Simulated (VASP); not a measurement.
# InAs in VASP: single point with PBEsol

Aim: the single point of InAs with PBEsol.

Everything below comes from runs of VASP 6.6.1. Logs are shortened: lines on timing, memory, paths and dates and some standing lists are left out, and cuts for length are marked.

## Step 1: The cell of the first run

The cell holds a slab with vacuum, 20 atoms: a = 4.298 Å, b = 7.049 Å, c = 30.128 Å, α = 90.00°, β = 90.00°, γ = 90.00°.

## Step 2: Single point, PBEsol

File INCAR:

```
PREC     = Accurate       # precision mode
ENCUT    = 400            # plane-wave cutoff, eV
EDIFF    = 1E-6           # SCF threshold, eV
ISMEAR   = 0              # smearing method
SIGMA    = 0.03           # smearing width, eV
LREAL    = False          # projectors in reciprocal space
LASPH    = True           # aspherical terms in the spheres
NELM     = 120            # most SCF steps
ALGO     = Normal         # electronic algorithm
ISIF     = 2              # what is computed and relaxed
LWAVE    = False          # write WAVECAR
LCHARG   = True           # write CHGCAR
LDIPOL   = True         
IDIPOL   = 3            
DIPOL    = 0.5 0.5 0.500
GGA      = PS             # functional
LELF     = True           # ELF
LVHAR    = True         
LVACPOTAV= True         
NBANDS   = 106            # bands
GGA_COMPAT= False        
NELMDL   = -8
```

File KPOINTS:

```
Automatic mesh
0
Gamma
  4 3 1
```

File POSCAR:

```
InAs
1.0
    4.2977397595      0.0000000000      0.0000000000
    0.0000000000      7.0490965215      0.0000000000
    0.0000000000      0.0000000000     30.1284734214
In As
10 10
Direct
    0.5000000000     -0.0556708513      0.2524537841
    0.0000000000      0.5200390120      0.2706369340
    0.0000000000      0.0051703069      0.3574051616
    0.5000000000      0.5076499535      0.3963764324
    0.5000000000      0.0047665072      0.4802110599
    1.0000000000      0.5047666037      0.5197892599
    1.0000000000      0.0076499167      0.6036239450
    0.5000000000      0.5051698361      0.6425952746
    0.5000000000      0.0200392331      0.7293637828
    1.0000000000      0.4443302129      0.7475472709
    0.5000000000      0.6047802176      0.2233165753
    0.0000000000      0.1354564474      0.2741591672
    0.0000000000      0.6296635697      0.3550208325
    0.5000000000      0.1324203107      0.3980105529
    0.5000000000      0.6307242063      0.4789773503
    1.0000000000      0.1307241601      0.5210233335
    1.0000000000      0.6324200010      0.6019901284
    0.5000000000      0.1296630695      0.6449800023
    0.5000000000      0.6354566068      0.7258415841
    1.0000000000      0.1047806801      0.7766842342
```

Potentials or basis: VASP PAW PBE potentials, release 64 (In_d, As).

Launch:

```sh
cat potpaw_PBE.64/In_d/POTCAR potpaw_PBE.64/As/POTCAR > POTCAR
mpirun -np 1 vasp_std > vasp.out
```

OUTCAR:

```text
PREC = Accurate
   ENCUT = 400
   EDIFF = 1E-6
   ISMEAR = 0
   LREAL = False
   LASPH = True
   NELM = 120
   ISIF = 2
   GGA = PS
   NELMDL = -8

 ion  position               nearest neighbor table
   1  0.500  0.944  0.252-  11 2.55  12 2.62  12 2.62   2 3.72   2 3.72   3 3.85   3 3.85
   2  0.000  0.520  0.271-  11 2.65  11 2.65  13 2.66  12 2.71   1 3.72   1 3.72
   3  0.000  0.005  0.357-  14 2.63  14 2.63  13 2.65  12 2.67   1 3.85   1 3.85
   4  0.500  0.508  0.396-  13 2.63  13 2.63  15 2.64  14 2.65
   5  0.500  0.005  0.480-  16 2.63  16 2.63  14 2.63  15 2.64
   6  0.000  0.505  0.520-  15 2.63  15 2.63  17 2.63  16 2.64
   7  0.000  0.008  0.604-  18 2.63  18 2.63  16 2.64  17 2.65
   8  0.500  0.505  0.643-  17 2.63  17 2.63  18 2.65  19 2.67  10 3.85  10 3.85
   9  0.500  0.020  0.729-  20 2.65  20 2.65  18 2.66  19 2.71  10 3.72  10 3.72
  10  0.000  0.444  0.748-  20 2.55  19 2.62  19 2.62   9 3.72   9 3.72   8 3.85   8 3.85
  11  0.500  0.605  0.223-   1 2.55   2 2.65   2 2.65
  12  0.000  0.135  0.274-   1 2.62   1 2.62   3 2.67   2 2.71
  13  0.000  0.630  0.355-   4 2.63   4 2.63   3 2.65   2 2.66
  14  0.500  0.132  0.398-   3 2.63   3 2.63   5 2.63   4 2.65
  15  0.500  0.631  0.479-   6 2.63   6 2.63   4 2.64   5 2.64
  16  0.000  0.131  0.521-   5 2.63   5 2.63   7 2.64   6 2.64
  17  0.000  0.632  0.602-   8 2.63   8 2.63   6 2.63   7 2.65
  18  0.500  0.130  0.645-   7 2.63   7 2.63   8 2.65   9 2.66
  19  0.500  0.635  0.726-  10 2.62  10 2.62   8 2.67   9 2.71
  20  0.000  0.105  0.777-  10 2.55   9 2.65   9 2.65

  LATTYP: Found a simple orthorhombic cell.
 ALAT       =     4.2977397595
 B/A-ratio  =     1.6401869159
 C/A-ratio  =     7.0103066047

  Lattice vectors:

 A1 = (   4.2977397595,   0.0000000000,   0.0000000000)
 A2 = (   0.0000000000,   7.0490965215,   0.0000000000)
 A3 = (   0.0000000000,   0.0000000000,  30.1284734214)

Analysis of symmetry for initial positions (statically):
=====================================================================
 Subroutine PRICEL returns:
 Original cell was already a primitive cell.

 Routine SETGRP: Setting up the symmetry group for a
 simple orthorhombic supercell.

 Subroutine GETGRP returns: Found  4 space group operations
 (whereof  2 operations were pure point group operations)
 out of a pool of  8 trial point group operations.

The static configuration has the point symmetry C_1h.
 The point group associated with its full space group is C_2v.

Analysis of symmetry for dynamics (positions and initial velocities):
=====================================================================
 Subroutine PRICEL returns:
 Original cell was already a primitive cell.

 Routine SETGRP: Setting up the symmetry group for a
 simple orthorhombic supercell.

 Subroutine GETGRP returns: Found  4 space group operations
 (whereof  2 operations were pure point group operations)
 out of a pool of  8 trial point group operations.

The dynamic configuration has the point symmetry C_1h.
 The point group associated with its full space group is C_2v.

 Subroutine INISYM returns: Found  4 space group operations
 (whereof  2 operations are pure point group operations),
 and found     1 'primitive' translations

----------------------------------------------------------------------------------------

                                     Primitive cell

  volume of cell :     912.7476

  direct lattice vectors                    reciprocal lattice vectors
     4.297739759  0.000000000  0.000000000     0.232680445  0.000000000  0.000000000
     0.000000000  7.049096522  0.000000000     0.000000000  0.141862152  0.000000000
     0.000000000  0.000000000 30.128473421     0.000000000  0.000000000  0.033191194

  length of vectors
     4.297739759  7.049096522 30.128473421     0.232680445  0.141862152  0.033191194

  position of ions in fractional coordinates (direct lattice)
     0.500000000  0.944329149  0.252453784
     0.000000000  0.520039012  0.270636934
     0.000000000  0.005170307  0.357405162
     0.500000000  0.507649953  0.396376432
     0.500000000  0.004766507  0.480211060
     0.000000000  0.504766604  0.519789260
[... 12 lines left out ...]
     0.500000000  0.635456607  0.725841584
     0.000000000  0.104780680  0.776684234

  ion indices of the primitive-cell ions
   primitive index   ion index
                 1           1
                 2           2
                 3           3
                 4           4
                 5           5
                 6           6
[... 12 lines left out ...]
                19          19
                20          20

----------------------------------------------------------------------------------------

 KPOINTS: Automatic mesh

Automatic generation of k-mesh.
 Grid dimensions read from file:
 generate k-points for:    4    3    1

 Generating k-lattice:

  Cartesian coordinates                     Fractional coordinates (reciprocal lattice)
     0.058170111  0.000000000  0.000000000     0.250000000  0.000000000  0.000000000
     0.000000000  0.047287384  0.000000000     0.000000000  0.333333333  0.000000000
     0.000000000  0.000000000  0.033191194     0.000000000  0.000000000  1.000000000

  Length of vectors
     0.058170111  0.047287384  0.033191194

  Shift w.r.t. Gamma in fractional coordinates (k-lattice)
     0.000000000  0.000000000  0.000000000

 Subroutine IBZKPT returns following result:
 ===========================================

 Found      6 irreducible k-points:

 Following reciprocal coordinates:
            Coordinates               Weight
  0.000000  0.000000  0.000000      1.000000
  0.250000  0.000000  0.000000      2.000000
  0.500000  0.000000  0.000000      1.000000
  0.000000  0.333333  0.000000      2.000000
  0.250000  0.333333  0.000000      4.000000
  0.500000  0.333333  0.000000      2.000000
   k-points           NKPTS =      6   k-points in BZ     NKDIM =      6   number of bands    NBANDS=    106
   number of dos      NEDOS =    301   number of ions     NIONS =     20
   total plane-waves  NPLWV = 268800
   dimension x,y,z NGX =    28 NGY =   48 NGZ =  200
   dimension x,y,z NGXF=    56 NGYF=   96 NGZF=  400
   ions per type =              10  10
   NGX,Y,Z   is equivalent  to a cutoff of  10.83, 11.32, 11.04 a.u.
   NGXF,Y,Z  is equivalent  to a cutoff of  21.66, 22.64, 22.07 a.u.
 SYSTEM =  unknown system
   PREC   = accura    normal or accurate (medium, high low for compatibility)
   ISTART =      0    job   : 0-new  1-cont  2-samecut
   ICHARG =      2    charge: 1-file 2-atom 10-const
   ISPIN  =      1    spin polarized calculation?
   LNONCOLLINEAR =      F non collinear calculations
   LSORBIT =      F    spin-orbit coupling
   LASPH  =      T    aspherical Exc in radial PAW
   ENCUT  =  400.0 eV  29.40 Ry    5.42 a.u.   7.01 11.50 49.13*2*pi/ulx,y,z
   NELM   =    120;   NELMIN=  2; NELMDL= -8     # of ELM steps
   EDIFF  = 0.1E-05   stopping-criterion for ELM
   LREAL  =      F    real-space projection
   EDIFFG = 0.1E-04   stopping-criterion for IOM
   NSW    =      0    number of steps for IOM
   IBRION =     -1    ionic relax: 0-MD 1-quasi-New 2-CG
   NFREE  =      0    steps in history (QN), initial steepest desc. (CG)
   ISIF   =      2    stress and relaxation
   ISYM   =      2    0-nonsym 1-usesym 2-fastsym
   POTIM  = 0.5000    time-step for ionic-motion
   TEBEG  =    0.0;   TEEND  =   0.0 temperature during run
   PSTRESS=    0.0 pullay stress
   NELECT =     180.0000    total number of electrons
   NUPDOWN=      -1.0000    fix difference up-down
   EMIN   =  10.00;   EMAX   =-10.00  energy-range for DOS
   EFERMI =   0.00;   METHOD = LEGACY
   ISMEAR =     0;   SIGMA  =   0.03  broadening in eV -4-tet -1-fermi 0-gaus
   EFERMI_NEDOS =   21; number of points for ismear=-14 and -15
   IALGO  =     38    algorithm
   IMIX   =      4    mixing-type and parameters
     AMIX     =   0.40;   BMIX     =  1.00
     AMIX_MAG =   1.60;   BMIX_MAG =  1.00
  volume/ion in A,a.u.               =      45.64       307.98
  Fermi-wavevector in a.u.,A,eV,Ry     =   0.952903  1.800726 12.354422  0.908024
  Thomas-Fermi vector in A             =   2.081509
   LORBIT       =      0    0 simple, 1 ext, 2 COOP (PROOUT), +10 PAW based schemes
   GGA     = PS    functional components
   LHFCALC =     F    Hartree Fock is set to
   AEXX    =    0.0000 exact exchange contribution
   IVDW    =     0    specifies the selected vdW correction
   LEPSILON=     F    determine dielectric tensor
   LRPA    =     F    only Hartree local field effects (RPA)
 non-spin polarized calculation
 Gauss-broadening in eV      SIGMA  =   0.03
  energy-cutoff  :      400.00
  volume of cell :      912.75
 maximum number of plane-waves:     16626
   NGX = 15   NGY = 23   NGZ = 99

 number of electron     180.0000101 magnetization

 dipolmoment           0.000000      0.000000     -0.000406 electrons x Angstroem

 Free energy of the ion-electron system (eV)
  ---------------------------------------------------
  ext. energy  EPLUGINS =         0.00000000
  ---------------------------------------------------
  free energy    TOTEN  =       -82.69891833 eV

  energy without entropy =      -82.69891833  energy(sigma->0) =      -82.69891833

 E-fermi :   0.9236     XC(G=0):  -6.0490

 val. band max:        0.7711104044   @ k =   0.0000   0.0000   0.0000
 cond. band min:       1.0609925213   @ k =   0.0000   0.0000   0.0000
 fundamental gap:      0.2898821170
 Fermi energy:         0.9235572200

 k-point     1 :       0.0000    0.0000    0.0000
  band No.  band energies     occupation
      1     -13.8987      2.00000
      2     -13.8972      2.00000
      3     -13.7840      2.00000
      4     -13.7824      2.00000
      5     -13.7403      2.00000
      6     -13.7387      2.00000
[... 94 lines left out ...]
    101       3.8297      0.00000
    102       3.8951      0.00000

 k-point     2 :       0.2500    0.0000    0.0000
  band No.  band energies     occupation
      1     -13.8817      2.00000
      2     -13.8802      2.00000
      3     -13.7989      2.00000
      4     -13.7973      2.00000
      5     -13.7413      2.00000
      6     -13.7397      2.00000
[... 94 lines left out ...]
    101       4.0239      0.00000
    102       4.2415      0.00000

 k-point     3 :       0.5000    0.0000    0.0000
  band No.  band energies     occupation
      1     -13.8575      2.00000
      2     -13.8559      2.00000
      3     -13.8383      2.00000
      4     -13.8368      2.00000
      5     -13.7415      2.00000
      6     -13.7399      2.00000
[... 94 lines left out ...]
    101       3.8765      0.00000
    102       3.8767      0.00000

 k-point     4 :       0.0000    0.3333    0.0000
  band No.  band energies     occupation
      1     -13.8976      2.00000
      2     -13.8960      2.00000
      3     -13.7797      2.00000
      4     -13.7781      2.00000
      5     -13.7404      2.00000
      6     -13.7388      2.00000
[... 94 lines left out ...]
    101       3.5930      0.00000
    102       3.6362      0.00000

 k-point     5 :       0.2500    0.3333    0.0000
  band No.  band energies     occupation
      1     -13.8826      2.00000
      2     -13.8810      2.00000
      3     -13.7969      2.00000
      4     -13.7954      2.00000
      5     -13.7407      2.00000
      6     -13.7392      2.00000
[... 94 lines left out ...]
    101       3.8040      0.00000
    102       3.8499      0.00000

 k-point     6 :       0.5000    0.3333    0.0000
  band No.  band energies     occupation
      1     -13.8586      2.00000
      2     -13.8570      2.00000
      3     -13.8418      2.00000
      4     -13.8403      2.00000
      5     -13.7451      2.00000
      6     -13.7435      2.00000
[... 94 lines left out ...]
    101       3.8353      0.00000
    102       3.8355      0.00000
 [bands above 102 left out]

------------------------ aborting loop because EDIFF is reached ----------------------------------------

  FORCE on cell =-STRESS in cart. coord.  units (eV):
  Direction    XX          YY          ZZ          XY          YZ          ZX
  --------------------------------------------------------------------------------------
  -------------------------------------------------------------------------------------
  Total       -0.5422575     -0.8011281      0.1841692      0.0000000      0.0000000      0.0000000
  in kB       -0.9518433     -1.4062477      0.3232785      0.0000000      0.0000000      0.0000000
  external PRESSURE =      -0.6782708 kB  Pullay stress =       0.0000000 kB

 VOLUME and BASIS-vectors are now :
 -----------------------------------------------------------------------------
  energy-cutoff  :      400.00
  volume of cell :      912.75
      direct lattice vectors                 reciprocal lattice vectors
     4.297739759  0.000000000  0.000000000     0.232680445  0.000000000  0.000000000
     0.000000000  7.049096522  0.000000000     0.000000000  0.141862152  0.000000000
     0.000000000  0.000000000 30.128473421     0.000000000  0.000000000  0.033191194

 POSITION                                       TOTAL-FORCE (eV/Angst)
 -----------------------------------------------------------------------------------
      2.14887      6.65667      7.60605         0.000000      0.006431     -0.002657
      0.00000      3.66581      8.15388         0.000000     -0.013795      0.002484
      0.00000      0.03645     10.76807         0.000000     -0.004319      0.006322
      2.14887      3.57847     11.94222         0.000000      0.001315     -0.001637
      2.14887      0.03360     14.46803         0.000000      0.006728     -0.009056
      0.00000      3.55815     15.66046         0.000000      0.006728      0.009056
[... 12 lines left out ...]
      2.14887      4.47939     21.86850         0.000000      0.014750      0.003394
      0.00000      0.73861     23.40031         0.000000     -0.009505      0.022175
 -----------------------------------------------------------------------------------
    total drift:                                0.000000     -0.006235     -0.042819

  FREE ENERGIE OF THE ION-ELECTRON SYSTEM (eV)
  ---------------------------------------------------
  free  energy   TOTEN  =       -82.6989183344 eV

  energy  without entropy=      -82.6989183344  energy(sigma->0) =      -82.69891833

 vacuum level on the upper side and lower side of the slab         5.582         5.584
```

It took 14 min on 1 thread of AMD EPYC 7R43 (Zen 3), shared host; peak memory 0.67 GiB.

What came out:

* Free energy: -82.6989 eV
* Largest force: 0.024 eV/Å
* Band gap on the k mesh: 0.29 eV

Forces on the atoms (eV/Å):
```
In   0.000  0.006 -0.003
In   0.000 -0.014  0.002
In   0.000 -0.004  0.006
In   0.000  0.001 -0.002
In   0.000  0.007 -0.009
In   0.000  0.007  0.009
In   0.000  0.001  0.002
In   0.000 -0.004 -0.006
In   0.000 -0.014 -0.002
In   0.000  0.006  0.003
As   0.000 -0.010 -0.022
As   0.000  0.015 -0.003
As   0.000  0.003 -0.003
As   0.000  0.002  0.003
As   0.000 -0.007  0.000
As   0.000 -0.007  0.000
As   0.000  0.002 -0.003
As   0.000  0.003  0.003
As   0.000  0.015  0.003
As   0.000 -0.010  0.022
```

Caveat: semilocal functionals underestimate gaps, and a narrow one can read as zero; the PAW data sets were made with another functional, which shifts forces and pressure a little; spin-orbit coupling is left out, which moves the levels of the heavy elements.
